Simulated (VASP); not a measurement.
Runs of VASP 6.6.1 on CsI. The structure is that of space group Pm-3m (No. 221), or close to it. The cells are those of the table. 

```csv
level,cell,cutoff (eV),gap on the mesh (eV),pressure (GPa)
PBEsol,"a = 4.443 Å, 2 atoms",500,3.93,0.7
PBEsol,"a = 4.772 Å, 2 atoms",500,3.35,-1.4
PBEsol,"a = 4.745 Å, 2 atoms",500,3.39,-1.3
PBEsol,"a = 4.483, b = 4.415 Å, 2 atoms",500,(b),(a)
r2SCAN,"a = 4.441 Å, 2 atoms",550,4.47,1.9
```

Alike in all rows: task single point; potentials or basis VASP PAW PBE potentials, release 64 (Cs_sv, I); no spin polarisation; k mesh 6 × 6 × 6; smearing gaussian 0.02 eV.

Problem. Fill in the values left out.

Solution. (a) 0.5; (b) 3.86.

Caveats: the PAW data sets were made with another functional, which shifts forces and pressure a little; spin-orbit coupling is left out, which moves the levels of the heavy elements.

A k mesh can miss the band edges, and the runs leave out spin-orbit coupling on Cs, I.

Wall times with 2 atoms in the input: PBEsol single point (4 runs), 27 to 51 s each; r2SCAN single point, 2.4 min. They ran on one MPI rank of AMD EPYC 9R14 (Zen 4) or Intel Xeon 8259CL. The times give a sense of scale, and aren't a controlled comparison. The hosts were shared, so the times are rough.
